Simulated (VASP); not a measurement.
# Pt (Cmcm) in VASP: a series of runs

The runs below take Pt through single point, with LDA.

Program: VASP 6.6.1. These are calculated values, not measurements. Logs are shortened: lines on timing, memory, paths and dates and some standing lists are left out, and cuts for length are marked.

### 1 The cell of the first run

Symmetry: Cmcm, No. 63, orthorhombic system. Conventional cell: a = 2.708 Å, b = 4.691 Å, c = 4.677 Å, α = 90.00°, β = 90.00°, γ = 90.00°. Within 3.5 Å of Pt (site symmetry m2m) lie 12 Pt at 2.66 to 2.91 Å.

### 2 Single point, LDA (atoms displaced along a vibrational mode)

INCAR reads:

```
ALGO     = Normal         # electronic algorithm
EDIFF    = 1E-6           # SCF threshold, eV
ENCUT    = 570            # plane-wave cutoff, eV
GGA_COMPAT= F            
ISIF     = 2              # what is computed and relaxed
ISMEAR   = 0              # smearing method
LASPH    = T              # aspherical terms in the spheres
LCHARG   = F              # write CHGCAR
LREAL    = F              # projectors in reciprocal space
LWAVE    = F              # write WAVECAR
NBANDS   = 25             # bands
NELM     = 120            # most SCF steps
PREC     = Accurate       # precision mode
SIGMA    = 0.15           # smearing width, eV
```

KPOINTS reads:

```
k-points
0
Gamma
  18 18 10
```

POSCAR reads:

```
Pt
1.0
    2.7081940711      0.0000000000      0.0000000000
   -1.3540970355      2.3453648639      0.0000000000
    0.0000000000      0.0000000000      4.6773974959
Pt
2
Direct
    0.6361810049      0.2723620098      0.7500000000
    0.3638189951      0.7276379902      0.2500000000
```

Potentials or basis: VASP PAW LDA potentials, release 64 (Pt_sv_GW).

Started as:

```console
$ cat potpaw_LDA.64/Pt_sv_GW/POTCAR > POTCAR
$ mpirun -np 1 vasp_std > vasp.out
```

OUTCAR:

```text
EDIFF = 1E-6
   ENCUT = 570
   ISIF = 2
   ISMEAR = 0
   LASPH = T
   LREAL = F
   NELM = 120
   PREC = Accurate

 ion  position               nearest neighbor table
   1  0.636  0.272  0.750-   2 2.66   2 2.66   2 2.91   2 2.91   2 2.91   2 2.91
   2  0.364  0.728  0.250-   1 2.66   1 2.66   1 2.91   1 2.91   1 2.91   1 2.91

  LATTYP: Found a hexagonal cell.
 ALAT       =     2.7081940711
 C/A-ratio  =     1.7271278842

  Lattice vectors:

 A1 = (   2.7081940711,   0.0000000000,   0.0000000000)
 A2 = (  -1.3540970355,   2.3453648639,   0.0000000000)
 A3 = (   0.0000000000,   0.0000000000,   4.6773974959)

Analysis of symmetry for initial positions (statically):
=====================================================================
 Subroutine PRICEL returns:
 Original cell was already a primitive cell.

 Routine SETGRP: Setting up the symmetry group for a
 hexagonal supercell.

 Subroutine GETGRP returns: Found  8 space group operations
 (whereof  4 operations were pure point group operations)
 out of a pool of 24 trial point group operations.

The static configuration has the point symmetry C_2h.
 The point group associated with its full space group is D_2h.

Analysis of symmetry for dynamics (positions and initial velocities):
=====================================================================
 Subroutine PRICEL returns:
 Original cell was already a primitive cell.

 Routine SETGRP: Setting up the symmetry group for a
 hexagonal supercell.

 Subroutine GETGRP returns: Found  8 space group operations
 (whereof  4 operations were pure point group operations)
 out of a pool of 24 trial point group operations.

The dynamic configuration has the point symmetry C_2h.
 The point group associated with its full space group is D_2h.

 Subroutine INISYM returns: Found  8 space group operations
 (whereof  4 operations are pure point group operations),
 and found     1 'primitive' translations

----------------------------------------------------------------------------------------

                                     Primitive cell

  volume of cell :      29.7094

  direct lattice vectors                    reciprocal lattice vectors
     2.708194071  0.000000000  0.000000000     0.369249756  0.213186446  0.000000000
    -1.354097035  2.345364864  0.000000000     0.000000000  0.426372892  0.000000000
     0.000000000  0.000000000  4.677397496     0.000000000  0.000000000  0.213794103

  length of vectors
     2.708194071  2.708194071  4.677397496     0.426372892  0.426372892  0.213794103

  position of ions in fractional coordinates (direct lattice)
     0.636181005  0.272362010  0.750000000
     0.363818995  0.727637990  0.250000000

  ion indices of the primitive-cell ions
   primitive index   ion index
                 1           1
                 2           2

----------------------------------------------------------------------------------------

 KPOINTS: k-points

Automatic generation of k-mesh.
 Grid dimensions read from file:
 generate k-points for:   18   18   10

 Generating k-lattice:

  Cartesian coordinates                     Fractional coordinates (reciprocal lattice)
     0.020513875  0.011843691  0.000000000     0.055555556 -0.000000000  0.000000000
     0.000000000  0.023687383  0.000000000     0.000000000  0.055555556  0.000000000
     0.000000000  0.000000000  0.021379410     0.000000000  0.000000000  0.100000000

  Length of vectors
     0.023687383  0.023687383  0.021379410

  Shift w.r.t. Gamma in fractional coordinates (k-lattice)
     0.000000000  0.000000000  0.000000000

 Subroutine IBZKPT returns following result:
 ===========================================

 Found    546 irreducible k-points:

 Following reciprocal coordinates:
            Coordinates               Weight
  0.000000  0.000000  0.000000      1.000000
  0.055556  0.000000  0.000000      4.000000
  0.000000  0.055556  0.000000      2.000000
  0.111111  0.000000  0.000000      4.000000
  0.000000  0.111111  0.000000      2.000000
  0.166667  0.000000  0.000000      4.000000
[... 16 lines left out ...]
 -0.055556  0.166667  0.000000      4.000000
 -0.166667  0.111111  0.000000      4.000000
 [... further k-points ...]
   k-points           NKPTS =    546   k-points in BZ     NKDIM =    546   number of bands    NBANDS=     25
   number of dos      NEDOS =    301   number of ions     NIONS =      2
   total plane-waves  NPLWV =  20736
   dimension x,y,z NGX =    24 NGY =   24 NGZ =   36
   dimension x,y,z NGXF=    48 NGYF=   48 NGZF=   72
   ions per type =               2
   NGX,Y,Z   is equivalent  to a cutoff of  14.73, 14.73, 12.80 a.u.
   NGXF,Y,Z  is equivalent  to a cutoff of  29.47, 29.47, 25.59 a.u.
 SYSTEM =  unknown system
   PREC   = accura    normal or accurate (medium, high low for compatibility)
   ISTART =      0    job   : 0-new  1-cont  2-samecut
   ICHARG =      2    charge: 1-file 2-atom 10-const
   ISPIN  =      1    spin polarized calculation?
   LNONCOLLINEAR =      F non collinear calculations
   LSORBIT =      F    spin-orbit coupling
   LASPH  =      T    aspherical Exc in radial PAW
   ENCUT  =  570.0 eV  41.89 Ry    6.47 a.u.   5.27  5.27  9.11*2*pi/ulx,y,z
   NELM   =    120;   NELMIN=  2; NELMDL= -5     # of ELM steps
   EDIFF  = 0.1E-05   stopping-criterion for ELM
   LREAL  =      F    real-space projection
   EDIFFG = 0.1E-04   stopping-criterion for IOM
   NSW    =      0    number of steps for IOM
   IBRION =     -1    ionic relax: 0-MD 1-quasi-New 2-CG
   NFREE  =      0    steps in history (QN), initial steepest desc. (CG)
   ISIF   =      2    stress and relaxation
   ISYM   =      2    0-nonsym 1-usesym 2-fastsym
   POTIM  = 0.5000    time-step for ionic-motion
   TEBEG  =    0.0;   TEEND  =   0.0 temperature during run
   PSTRESS=    0.0 pullay stress
   NELECT =      36.0000    total number of electrons
   NUPDOWN=      -1.0000    fix difference up-down
   EMIN   =  10.00;   EMAX   =-10.00  energy-range for DOS
   EFERMI =   0.00;   METHOD = LEGACY
   ISMEAR =     0;   SIGMA  =   0.15  broadening in eV -4-tet -1-fermi 0-gaus
   EFERMI_NEDOS =   21; number of points for ismear=-14 and -15
   IALGO  =     38    algorithm
   IMIX   =      4    mixing-type and parameters
     AMIX     =   0.40;   BMIX     =  1.00
     AMIX_MAG =   1.60;   BMIX_MAG =  1.00
  volume/ion in A,a.u.               =      14.85       100.24
  Fermi-wavevector in a.u.,A,eV,Ry     =   1.745330  3.298195 41.445742  3.046176
  Thomas-Fermi vector in A             =   2.817038
   LORBIT       =      0    0 simple, 1 ext, 2 COOP (PROOUT), +10 PAW based schemes
   GGA     = CA    functional components
   LHFCALC =     F    Hartree Fock is set to
   AEXX    =    0.0000 exact exchange contribution
   IVDW    =     0    specifies the selected vdW correction
   LEPSILON=     F    determine dielectric tensor
   LRPA    =     F    only Hartree local field effects (RPA)
 non-spin polarized calculation
 Gauss-broadening in eV      SIGMA  =   0.15
  energy-cutoff  :      570.00
  volume of cell :       29.71
 maximum number of plane-waves:       932
 NGX is ok and might be reduce to    24

 number of electron      36.0000001 magnetization

 Free energy of the ion-electron system (eV)
  ---------------------------------------------------
  ext. energy  EPLUGINS =         0.00000000
  ---------------------------------------------------
  free energy    TOTEN  =       -14.51440481 eV

  energy without entropy =      -14.48321154  energy(sigma->0) =      -14.49880817

 E-fermi :  10.7262     XC(G=0): -14.4621

 val. band max:       10.7215424238   @ k =   0.3333   0.1667   0.5000
 cond. band min:      10.7273098012   @ k =   0.2778   0.0556   0.5000
 fundamental gap:      0.0057673774
 Fermi energy:        10.7261780454

 k-point     1 :       0.0000    0.0000    0.0000
  band No.  band energies     occupation
      1     -87.5859      2.00000
      2     -87.5542      2.00000
      3     -42.1587      2.00000
      4     -41.8612      2.00000
      5     -41.7839      2.00000
      6     -41.7789      2.00000
[... 17 lines left out ...]
     24      27.6325      0.00000
     25      31.9136      0.00000

 k-point     2 :       0.0556    0.0000    0.0000
  band No.  band energies     occupation
      1     -87.5852      2.00000
      2     -87.5540      2.00000
      3     -42.1548      2.00000
      4     -41.8681      2.00000
      5     -41.7972      2.00000
      6     -41.7861      2.00000
[... 17 lines left out ...]
     24      27.7804      0.00000
     25      31.1680      0.00000

 k-point     3 :       0.0000    0.0556    0.0000
  band No.  band energies     occupation
      1     -87.5851      2.00000
      2     -87.5541      2.00000
      3     -42.1538      2.00000
      4     -41.8758      2.00000
      5     -41.7994      2.00000
      6     -41.7855      2.00000
[... 17 lines left out ...]
     24      27.8552      0.00000
     25      31.2909      0.00000

 k-point     4 :       0.1111    0.0000    0.0000
  band No.  band energies     occupation
      1     -87.5821      2.00000
      2     -87.5518      2.00000
      3     -42.1429      2.00000
      4     -41.8903      2.00000
      5     -41.8371      2.00000
      6     -41.8143      2.00000
[... 17 lines left out ...]
     24      28.0350      0.00000
     25      29.7576      0.00000
[... 477 lines left out ...]
 k-point    22 :       0.1111    0.0556    0.0000
  band No.  band energies     occupation
      1     -87.5790      2.00000
      2     -87.5500      2.00000
      3     -42.1285      2.00000
      4     -41.9327      2.00000
      5     -41.8809      2.00000
      6     -41.8193      2.00000
[... 17 lines left out ...]
     24      27.8864      0.00000
     25      29.3695      0.00000

 k-point    23 :      -0.0556    0.1667    0.0000
  band No.  band energies     occupation
      1     -87.5787      2.00000
      2     -87.5503      2.00000
      3     -42.1252      2.00000
      4     -41.9479      2.00000
      5     -41.8823      2.00000
      6     -41.8145      2.00000
[... 17 lines left out ...]
     24      28.4243      0.00000
     25      29.0493      0.00000

 k-point    24 :      -0.1667    0.1111    0.0000
  band No.  band energies     occupation
      1     -87.5793      2.00000
      2     -87.5497      2.00000
      3     -42.1336      2.00000
      4     -41.8988      2.00000
      5     -41.8637      2.00000
      6     -41.8611      2.00000
[... 17 lines left out ...]
     24      27.8354      0.00000
     25      29.0105      0.00000

 [... further k-points ...]

------------------------ aborting loop because EDIFF is reached ----------------------------------------

  FORCE on cell =-STRESS in cart. coord.  units (eV):
  Direction    XX          YY          ZZ          XY          YZ          ZX
  --------------------------------------------------------------------------------------
  -------------------------------------------------------------------------------------
  Total       -0.3900176      0.3071376      0.6620022      0.0000000      0.0000000      0.0000000
  in kB      -21.0329551     16.5633827     35.7006040      0.0000000      0.0000000      0.0000000
  external PRESSURE =      10.4103439 kB  Pullay stress =       0.0000000 kB

 VOLUME and BASIS-vectors are now :
 -----------------------------------------------------------------------------
  energy-cutoff  :      570.00
  volume of cell :       29.71
      direct lattice vectors                 reciprocal lattice vectors
     2.708194071  0.000000000  0.000000000     0.369249756  0.213186446  0.000000000
    -1.354097035  2.345364864  0.000000000     0.000000000  0.426372892  0.000000000
     0.000000000  0.000000000  4.677397496     0.000000000  0.000000000  0.213794103

 POSITION                                       TOTAL-FORCE (eV/Angst)
 -----------------------------------------------------------------------------------
      1.35410      0.63879      3.50805         0.000000      0.265920     -0.000000
      0.00000      1.70658      1.16935        -0.000000     -0.265920      0.000000
 -----------------------------------------------------------------------------------
    total drift:                                0.000000      0.000000     -0.000000

  FREE ENERGIE OF THE ION-ELECTRON SYSTEM (eV)
  ---------------------------------------------------
  free  energy   TOTEN  =       -14.5144048074 eV

  energy  without entropy=      -14.4832115373  energy(sigma->0) =      -14.49880817
```

Run time: 4.2 min. Hardware: 1 thread of Intel Xeon Platinum 8488C (Sapphire Rapids), shared host; peak memory 0.45 GiB.

What came out:

* Free energy: -14.5144 eV
* Pressure: 1.0 GPa
* Largest force: 0.266 eV/Å
* Band gap on the k mesh: zero (bands 18 and 19 overlap by 1.55 eV)

Forces on the atoms (eV/Å):
```
Pt   0.000  0.266  0.000
Pt   0.000 -0.266  0.000
```

Caveat: the cell differs from its parent crystal (atoms displaced along a vibrational mode); the stress differs along the axes, from -2 to 4 GPa; spin-orbit coupling is left out, which moves the levels of the heavy elements.

### 3 Single point, LDA (atoms displaced along a vibrational mode)

INCAR reads:

```
PREC = Accurate
ENCUT = 570
EDIFF = 1E-6
ISMEAR = 0
SIGMA = 0.15
LREAL = F
LASPH = T
NELM = 120
ALGO = Normal
ISIF = 2
LWAVE = F
LCHARG = F
GGA = CA
NBANDS = 25
GGA_COMPAT = F
```

KPOINTS reads:

```
regular mesh
0
Gamma
  18 18 10
```

POSCAR reads:

```
Pt
1.0
    2.7081940711      0.0000000000      0.0000000000
   -1.3540970355      2.3453648639      0.0000000000
    0.0000000000      0.0000000000      4.6773974959
Pt
2
Direct
    0.6463499984      0.2926999967      0.7500000000
    0.3536500016      0.7073000033      0.2500000000
```

Potentials or basis: VASP PAW LDA potentials, release 64 (Pt_sv_GW).

Started as:

```console
$ cat potpaw_LDA.64/Pt_sv_GW/POTCAR > POTCAR
$ mpirun -np 1 vasp_std > vasp.out
```

Wall time 6 min (1 thread of Intel Xeon Platinum 8259CL at 2.50GHz (Skylake/Cascade Lake), shared host); peak memory 0.45 GiB.

It converged, with:

| Property | Result |
| --- | --- |
| Free energy | -14.5327 eV |
| Pressure | 0.2 GPa |
| Largest force | 0.122 eV/Å |
| Band gap on the k mesh | zero (bands 18 and 19 overlap by 1.43 eV) |

Forces on the atoms (eV/Å):
```
Pt   0.000  0.122  0.000
Pt   0.000 -0.122  0.000
```

Stress tensor (GPa, compression positive):
```
-1.44  0.00  0.00
 0.00  1.11  0.00
 0.00  0.00  0.98
```

Levels at points of the mesh, in eV from the Fermi level:
```tsv
k point	band 16	band 17	band 18	band 19	band 20	band 21
(0.00, 0.00, 0.00)	-2.36	-1.58	-0.92	-0.67	0.07	5.21
(0.50, 0.00, 0.00)	-0.10	0.37	0.48	2.15	4.16	7.29
(0.00, 0.50, 0.00)	-0.01	0.24	0.63	2.86	3.53	8.32
(0.00, 0.00, 0.50)	-3.68	-1.01	-1.01	-0.77	-0.77	12.45
(0.50, 0.00, 0.50)	-1.18	0.45	0.45	2.01	2.01	6.70
(0.00, 0.50, 0.50)	-0.31	0.43	0.43	1.13	1.13	7.29
```

Caveat: the cell differs from its parent crystal (atoms displaced along a vibrational mode); spin-orbit coupling is left out, which moves the levels of the heavy elements.
